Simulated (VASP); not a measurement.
# Al36N35O (a cell with a defect) in VASP: a series of runs

Al36N35O (a cell with a defect) is run at these levels: PBE; tasks: single point.

Program: VASP 6.6.1. These are calculated values, not measurements. Logs are shortened: lines on timing, memory, paths and dates and some standing lists are left out, and cuts for length are marked.

### 1 The cell of the first run

The cell holds a defect, 72 atoms: a = 9.389 Å, b = 9.389 Å, c = 10.035 Å, α = 90.00°, β = 90.00°, γ = 120.00°.

### 2 Single point, PBE

File INCAR:

```
ALGO = Normal ; EDIFF = 1E-6
ENCUT = 520 ; GGA = PE
ISIF = 2 ; ISMEAR = 0
LASPH = T ; LCHARG = F
LREAL = Auto ; LWAVE = F
NBANDS = 186 ; NELECT = 290.0
NELM = 80 ; PREC = Accurate
SIGMA = 0.01
```

File KPOINTS:

```
Automatic mesh
0
Gamma
  1 1 1
  0.25 0.25 0.25
```

File POSCAR:

```
Al36N35O
1.0
    9.3892708692      0.0000000883      0.0000000000
   -4.6946355111      8.1313470516      0.0000000000
    0.0000000000      0.0000000000     10.0348065900
Al N O
36 35 1
Direct
    0.2261961480      0.1127419902      0.2537094408
    0.1126696433      0.2224498634      0.4997092696
    0.2241478702      0.1118889462      0.7493628202
    0.1137295363      0.2232326958      1.0014782094
    0.2262926392      0.4459413501      0.2535308719
    0.1117779964      0.5567572778      0.5018279916
    0.2242121405      0.4446780204      0.7493956935
    0.1143825486      0.5561857757      1.0033548899
    0.2235408299      0.7780114696      0.2518249661
    0.1116538594      0.8879237827      0.5016017340
    0.2254254563      0.7790532530      0.7509080250
    0.1143570400      0.8908796993      1.0033754389
    0.5567214947      0.1116104176      0.2486498230
    0.4531927017      0.2347052572      0.4999463738
    0.5585457124      0.1118904205      0.7487526306
    0.4458559861      0.2209871094      0.9920903199
    0.5456528826      0.4390957263      0.2267965511
    0.4514413225      0.5510504294      0.4997087538
    0.5655370507      0.4488247376      0.7373667443
    0.4459127123      0.5577162987      0.9920284487
    0.5567032887      0.7777306987      0.2485779210
    0.4463277176      0.8896855080      0.4988120353
    0.5584423460      0.7790276099      0.7486516879
    0.4470922228      0.8898930577      1.0001087907
    0.8911236089      0.1118360364      0.2525826109
    0.7788963922      0.2257569713      0.5005657599
    0.8911390885      0.1117839870      0.7503157103
    0.7801432270      0.2221174980      1.0021100956
    0.8885061289      0.4456079870      0.2526968628
    0.7730348077      0.5523074105      0.5179610015
    0.8970176125      0.4455825244      0.7563956169
    0.7798757819      0.5562794219      0.9963507894
    0.8882983845      0.7753023203      0.2526762365
    0.7787806794      0.8857525491      0.5005402727
    0.8969714788      0.7838555526      0.7562743081
    0.7801476356      0.8906692303      1.0020310174
    0.2210674115      0.1069254460      0.4442674054
    0.1139276223      0.2230142047      0.1923666544
    0.2219504243      0.1110192759      0.9396474597
    0.1127778242      0.2223679969      0.6908214125
    0.2206342563      0.4467990929      0.4441538539
    0.1120914854      0.5556196994      0.1931830706
    0.2219454104      0.4441402020      0.9395525344
    0.1156155762      0.5571353333      0.6923485992
    0.2241033051      0.7786835336      0.4418831681
    0.1119830579      0.8884023531      0.1931610892
    0.2244748560      0.7788571028      0.9420951780
    0.1153775873      0.8904427138      0.6921715872
    0.5565145628      0.1137420243      0.4391358744
    0.4434571999      0.2145467076      0.1801846025
    0.5593298944      0.1109770355      0.9386518653
    0.4448964089      0.2200068982      0.6931359763
    0.4436298465      0.5612229562      0.1799830413
    0.5574289781      0.4453886954      0.9372597575
    0.4450599525      0.5566318545      0.6925946358
    0.5562722460      0.7756594819      0.4392364314
    0.4460922361      0.8891104335      0.1906576566
    0.5594107290      0.7816458854      0.9384697529
    0.4479041660      0.8899692854      0.6892647092
    0.8881207239      0.1105764337      0.4425756857
    0.7799192423      0.2223095893      0.1922617153
    0.8913473712      0.1122513414      0.9415886158
    0.7816322132      0.2242543335      0.6916691832
    0.8904066000      0.4477529366      0.4425066995
    0.7746358407      0.5532450349      0.1897298003
    0.8927285342      0.4437294047      0.9458063800
    0.7975014008      0.5647766015      0.7092908157
    0.8900634858      0.7756260431      0.4423923706
    0.7799324259      0.8896826396      0.1921645782
    0.8927707433      0.7821857429      0.9457525087
    0.7815683554      0.8892779053      0.6916565683
    0.4682370776      0.4009726465      0.3909354453
```

Potentials or basis: VASP PAW PBE potentials, release 64 (Al, N, O).

Command:

```console
$ cat potpaw_PBE.64/Al/POTCAR potpaw_PBE.64/N/POTCAR potpaw_PBE.64/O/POTCAR > POTCAR
$ mpirun -np 1 vasp_std > vasp.out
```

OUTCAR:

```text
EDIFF = 1E-6
   ENCUT = 520
   GGA = PE
   ISIF = 2
   ISMEAR = 0
   LASPH = T
   LREAL = Auto
   NELECT = 290.0
   NELM = 80
   PREC = Accurate

 ion  position               nearest neighbor table
   1  0.226  0.113  0.254-  38 1.91  37 1.91  50 1.92  46 1.92  17 3.04   2 3.06  14 3.09  10 3.09
                            12 3.09  13 3.11   4 3.11   5 3.13   9 3.13  25 3.14  33 3.17  16 3.18
   2  0.113  0.222  0.500-  37 1.90  41 1.91  60 1.91  40 1.92   1 3.06  25 3.07   5 3.07   3 3.09
                             7 3.09  27 3.09  18 3.13  10 3.14  14 3.14   6 3.14  34 3.15  26 3.15
   3  0.224  0.112  0.749-  52 1.88  48 1.89  40 1.90  39 1.91  16 3.03  35 3.08  10 3.08   2 3.09
                             4 3.11  12 3.12  14 3.12   7 3.12  27 3.13  11 3.13  15 3.14  19 3.19
   4  0.114  0.223  0.001-  39 1.90  43 1.90  62 1.91  38 1.92  25 3.10  27 3.10   7 3.11   3 3.11
                             5 3.11   1 3.11   8 3.12  12 3.12  28 3.13  36 3.13  16 3.13  20 3.13
   5  0.226  0.446  0.254-  41 1.91  38 1.91  53 1.92  42 1.92  17 3.04   2 3.07  18 3.08   6 3.09
                             8 3.09  21 3.11   4 3.11   1 3.13   9 3.13  25 3.14  29 3.17  20 3.17
   6  0.112  0.557  0.502-  41 1.87  64 1.90  45 1.90  44 1.91   7 3.08  11 3.08   9 3.09  29 3.09
                             5 3.09  31 3.09  10 3.11  26 3.12  22 3.13   2 3.14  30 3.16  18 3.22
   7  0.224  0.445  0.749-  55 1.88  44 1.89  40 1.90  43 1.91  20 3.03  31 3.08   6 3.08   2 3.09
                             4 3.11  18 3.11   8 3.12   3 3.12  27 3.13  11 3.13  23 3.14  19 3.19
   8  0.114  0.556  0.003-  66 1.89  43 1.90  42 1.90  47 1.91  31 3.04   9 3.08   5 3.09  29 3.10
                            20 3.11  11 3.11   7 3.12   4 3.12  24 3.13  28 3.14  32 3.14  12 3.14
   9  0.224  0.778  0.252-  46 1.90  42 1.90  45 1.91  57 1.91  22 3.07   8 3.08  12 3.08   6 3.09
                            10 3.09  24 3.11  21 3.13  13 3.13   1 3.13   5 3.13  29 3.13  33 3.14
  10  0.112  0.888  0.502-  37 1.87  68 1.90  45 1.90  48 1.91   3 3.08   1 3.09   9 3.09  11 3.09
                            33 3.09  35 3.10   6 3.11  34 3.12  22 3.13   2 3.14  30 3.17  14 3.23
  11  0.225  0.779  0.751-  48 1.89  44 1.90  59 1.91  47 1.92  24 3.08   6 3.08  10 3.09  22 3.10
                            35 3.11  31 3.11   8 3.11  12 3.12  15 3.13  23 3.13   3 3.13   7 3.13
  12  0.114  0.891  0.003-  70 1.89  39 1.90  46 1.90  47 1.91  35 3.05   9 3.08   1 3.09  33 3.10
                            16 3.11  11 3.12   3 3.12   4 3.12  24 3.13  36 3.14  32 3.14   8 3.14
  13  0.557  0.112  0.249-  50 1.89  57 1.90  61 1.90  49 1.91  28 3.07  24 3.08  22 3.09  26 3.11
                             1 3.11  14 3.12  29 3.13   9 3.13  21 3.13  17 3.14  16 3.14  25 3.14
  14  0.453  0.235  0.500-  72 1.85  49 1.92  52 1.94  37 1.97  19 2.95  18 2.98  30 3.00   1 3.09
                            26 3.10  15 3.11   3 3.12  13 3.12   2 3.14  17 3.21  22 3.21  10 3.23
  15  0.559  0.112  0.749-  52 1.89  59 1.90  63 1.90  51 1.91  16 3.04  26 3.07  22 3.09  24 3.10
                            14 3.11  28 3.12  27 3.12  23 3.12  11 3.13  19 3.13   3 3.14  31 3.16
  16  0.446  0.221  0.992-  50 1.89  51 1.89  39 1.90  54 1.91  17 2.95   3 3.03  15 3.04  12 3.11
                            24 3.12   4 3.13  28 3.14  13 3.14  32 3.14  19 3.16  20 3.16   1 3.18
  17  0.546  0.439  0.227-  72 1.76  53 1.88  50 1.89  65 1.90  16 2.95  20 2.95  32 3.00   5 3.04
                             1 3.04  13 3.14  21 3.14  33 3.20  29 3.20  14 3.21  18 3.21
  18  0.451  0.551  0.500-  72 1.85  56 1.93  55 1.94  41 1.96  19 2.96  14 2.98  30 3.02   5 3.08
                            34 3.11  23 3.11   7 3.11  21 3.12   2 3.13  22 3.20  17 3.21   6 3.22
  19  0.566  0.449  0.737-  67 1.91  55 1.91  52 1.91  54 2.01  30 2.77  14 2.95  18 2.96  32 3.13
                            15 3.13  31 3.13  35 3.13  23 3.14  16 3.16  20 3.16   3 3.19   7 3.19
  20  0.446  0.558  0.992-  53 1.89  43 1.90  58 1.90  54 1.90  17 2.95   7 3.03  23 3.03   8 3.11
                            24 3.11   4 3.13  36 3.13  21 3.14  32 3.14  19 3.16  16 3.16   5 3.17
  21  0.557  0.778  0.249-  53 1.89  57 1.90  69 1.90  56 1.91  36 3.07  24 3.08  22 3.09  34 3.11
                             5 3.11  18 3.12  33 3.13   9 3.13  13 3.13  20 3.14  17 3.14  25 3.14
  22  0.446  0.890  0.499-  45 1.90  59 1.91  56 1.92  49 1.92   9 3.07  15 3.09  13 3.09  23 3.09
                            21 3.09  11 3.10   6 3.13  10 3.13  26 3.14  34 3.14  18 3.20  14 3.21
  23  0.558  0.779  0.749-  55 1.89  59 1.90  71 1.90  58 1.90  20 3.03  34 3.07  22 3.09  24 3.10
                            18 3.11  36 3.12  27 3.12  15 3.12  11 3.13  19 3.14   7 3.14  35 3.16
  24  0.447  0.890  0.000-  58 1.90  51 1.90  47 1.90  57 1.91  21 3.08  13 3.08  11 3.08  15 3.10
                            23 3.10   9 3.11  20 3.11  16 3.12  28 3.12  36 3.12   8 3.13  12 3.13
  25  0.891  0.112  0.253-  61 1.90  69 1.91  60 1.91  38 1.91   2 3.07  28 3.09  36 3.09  34 3.09
                            26 3.09   4 3.10  21 3.14  13 3.14   1 3.14   5 3.14  29 3.15  33 3.15
  26  0.779  0.226  0.501-  64 1.90  49 1.91  60 1.92  63 1.92  29 3.06  15 3.07  25 3.09  30 3.10
                            14 3.10  13 3.11  27 3.11   6 3.12  31 3.13  22 3.14   2 3.15  34 3.19
  27  0.891  0.112  0.750-  40 1.90  63 1.90  71 1.90  62 1.92   2 3.09  36 3.10  28 3.10   4 3.10
                            35 3.11  31 3.11  34 3.11  26 3.11  15 3.12  23 3.12   3 3.13   7 3.13
  28  0.780  0.222  0.002-  66 1.89  62 1.90  51 1.91  61 1.91  31 3.06  13 3.07  25 3.09  27 3.10
                            29 3.10  36 3.11  15 3.12  24 3.12   4 3.13  16 3.14   8 3.14  32 3.14
  29  0.889  0.446  0.253-  64 1.90  65 1.91  42 1.91  61 1.91  26 3.06   6 3.09  33 3.10  28 3.10
[... 312 lines left out ...]
   NSW    =      0    number of steps for IOM
   IBRION =     -1    ionic relax: 0-MD 1-quasi-New 2-CG
   NFREE  =      0    steps in history (QN), initial steepest desc. (CG)
   ISIF   =      2    stress and relaxation
   ISYM   =      2    0-nonsym 1-usesym 2-fastsym
   POTIM  = 0.5000    time-step for ionic-motion
   TEBEG  =    0.0;   TEEND  =   0.0 temperature during run
   PSTRESS=    0.0 pullay stress
   NELECT =     290.0000    total number of electrons
   NUPDOWN=      -1.0000    fix difference up-down
   EMIN   =  10.00;   EMAX   =-10.00  energy-range for DOS
   EFERMI =   0.00;   METHOD = LEGACY
   ISMEAR =     0;   SIGMA  =   0.01  broadening in eV -4-tet -1-fermi 0-gaus
   EFERMI_NEDOS =   21; number of points for ismear=-14 and -15
   IALGO  =     38    algorithm
   IMIX   =      4    mixing-type and parameters
     AMIX     =   0.40;   BMIX     =  1.00
     AMIX_MAG =   1.60;   BMIX_MAG =  1.00
  volume/ion in A,a.u.               =      10.64        71.81
  Fermi-wavevector in a.u.,A,eV,Ry     =   1.184240  2.237889 19.081140  1.402424
  Thomas-Fermi vector in A             =   2.320458
   LORBIT       =      0    0 simple, 1 ext, 2 COOP (PROOUT), +10 PAW based schemes
   GGA     = PE    functional components
   LHFCALC =     F    Hartree Fock is set to
   AEXX    =    0.0000 exact exchange contribution
   IVDW    =     0    specifies the selected vdW correction
   LEPSILON=     F    determine dielectric tensor
   LRPA    =     F    only Hartree local field effects (RPA)
 non-spin polarized calculation
 Gauss-broadening in eV      SIGMA  =   0.01
  energy-cutoff  :      520.00
  volume of cell :      766.13
 maximum number of plane-waves:     20622
 NGX is ok and might be reduce to    70
   NGX = 35   NGY = 35   NGZ = 37

 number of electron     290.0000001 magnetization

 Free energy of the ion-electron system (eV)
  ---------------------------------------------------
  ext. energy  EPLUGINS =         0.00000000
  ---------------------------------------------------
  free energy    TOTEN  =      -523.67894508 eV

  energy without entropy =     -523.67894508  energy(sigma->0) =     -523.67894508

 E-fermi :   8.9871     XC(G=0): -10.8583

 val. band max:        8.8608541486   @ k =   0.5000   0.2500   0.2500
 cond. band min:      10.5877635870   @ k =  -0.2500   0.5000   0.2500
 fundamental gap:      1.7269094385
 Fermi energy:         8.9871455196

 k-point     1 :       0.2500    0.2500    0.2500
  band No.  band energies     occupation
      1     -11.7923      2.00000
      2      -8.8096      2.00000
      3      -8.5400      2.00000
      4      -8.4546      2.00000
      5      -8.3389      2.00000
      6      -8.1219      2.00000
[... 949 lines left out ...]
    156      11.9638      0.00000
    157      12.0064      0.00000
 [bands above 157 left out]

------------------------ aborting loop because EDIFF is reached ----------------------------------------

  FORCE on cell =-STRESS in cart. coord.  units (eV):
  Direction    XX          YY          ZZ          XY          YZ          ZX
  --------------------------------------------------------------------------------------
  -------------------------------------------------------------------------------------
  Total       12.8576587     10.0487611     20.5199263      0.6071713      1.5212563      2.8163626
  in kB       26.8886564     21.0145324     42.9124197      1.2697505      3.1813364      5.8897353
  external PRESSURE =      30.2718695 kB  Pullay stress =       0.0000000 kB

 VOLUME and BASIS-vectors are now :
 -----------------------------------------------------------------------------
  energy-cutoff  :      520.00
  volume of cell :      766.13
      direct lattice vectors                 reciprocal lattice vectors
     9.389270869  0.000000088  0.000000000     0.106504542  0.061490427  0.000000000
    -4.694635511  8.131347052  0.000000000    -0.000000001  0.122980853  0.000000000
     0.000000000  0.000000000 10.034806590     0.000000000  0.000000000  0.099653141

 POSITION                                       TOTAL-FORCE (eV/Angst)
 -----------------------------------------------------------------------------------
      1.59453      0.91674      2.54593         0.020321     -0.008428      0.001644
      0.01356      1.80882      5.01449        -0.027055      0.020475     -0.002050
      1.57931      0.90981      7.51971         0.024594     -0.016859      0.006502
      0.01984      1.81518      0.01483        -0.021385      0.006272      0.005027
      0.03119      3.62610      2.54413         0.018508     -0.013078      0.011986
     -1.56426      4.52719      5.03575        -0.003644     -0.003720     -0.007296
[... 64 lines left out ...]
      3.16352      7.23103      6.94064        -0.039112      0.020096      0.002281
      2.51398      3.26045      3.92296         0.040348      0.017914      0.001203
 -----------------------------------------------------------------------------------
    total drift:                               -0.009266      0.007314      0.038439

  FREE ENERGIE OF THE ION-ELECTRON SYSTEM (eV)
  ---------------------------------------------------
  free  energy   TOTEN  =      -523.6789450784 eV

  energy  without entropy=     -523.6789450784  energy(sigma->0) =     -523.67894508
```

Wall time 59 min (1 thread of Intel Xeon 8259CL, shared host); peak memory 1.1 GiB.

Results:

| Quantity | Value |
| --- | --- |
| Free energy | -523.6789 eV |
| Largest force | 0.059 eV/Å |

Forces on the atoms (eV/Å):
```
Al   0.020 -0.008  0.002
Al  -0.027  0.020 -0.002
Al   0.025 -0.017  0.007
Al  -0.021  0.006  0.005
Al   0.019 -0.013  0.012
Al  -0.004 -0.004 -0.007
Al   0.024 -0.017 -0.010
Al  -0.033  0.016  0.000
Al   0.023 -0.008  0.003
Al  -0.004  0.006  0.018
Al   0.015 -0.014  0.002
Al  -0.027  0.018  0.002
Al   0.018 -0.010  0.004
Al  -0.042 -0.027  0.018
Al   0.019 -0.018  0.012
Al  -0.025  0.002  0.006
Al   0.008 -0.014 -0.020
Al  -0.006  0.011 -0.007
Al   0.027 -0.014  0.021
Al  -0.030  0.017  0.008
Al   0.029 -0.022  0.010
Al  -0.005  0.007 -0.012
Al   0.026 -0.013 -0.007
Al  -0.031  0.016  0.001
Al   0.026 -0.012  0.002
Al  -0.010  0.015 -0.006
Al   0.026 -0.015  0.002
Al  -0.029  0.018  0.004
Al   0.020 -0.021 -0.005
Al  -0.009  0.028  0.018
Al   0.033 -0.003 -0.005
Al  -0.014  0.020 -0.013
Al   0.027 -0.014 -0.011
Al  -0.020  0.018 -0.001
Al   0.029 -0.021  0.004
Al  -0.019  0.019  0.003
N    0.028  0.008 -0.011
N   -0.030  0.015 -0.001
N    0.033 -0.022 -0.006
N   -0.038  0.023  0.007
N    0.005 -0.005 -0.005
N   -0.033  0.025 -0.009
N    0.047 -0.021  0.001
N   -0.040  0.011 -0.005
N    0.039 -0.021 -0.005
N   -0.034  0.019  0.005
N    0.038 -0.024 -0.001
N   -0.030  0.027  0.005
N    0.011 -0.033 -0.005
N   -0.026  0.024 -0.016
N    0.046 -0.019 -0.003
N   -0.026  0.032 -0.027
N   -0.037  0.019 -0.007
N    0.043 -0.027 -0.018
N   -0.038  0.035  0.006
N    0.001 -0.016 -0.016
N   -0.036  0.021  0.011
N    0.032 -0.034  0.001
N   -0.032  0.021  0.001
N    0.042 -0.017 -0.002
N   -0.034  0.022 -0.005
N    0.033 -0.022 -0.005
N   -0.041  0.029  0.006
N    0.044 -0.039  0.002
N   -0.036  0.029  0.008
N    0.043 -0.027  0.010
N   -0.047  0.021 -0.013
N    0.020 -0.041  0.029
N   -0.043  0.020  0.003
N    0.036 -0.026  0.002
N   -0.039  0.020  0.002
O    0.040  0.018  0.001
```

Caveat: the cell carries a net charge on a neutralising background, which shifts energy and pressure; the cell is charged against a uniform background, so pressure and absolute levels hang on convention.

[end of part 1 of 2]
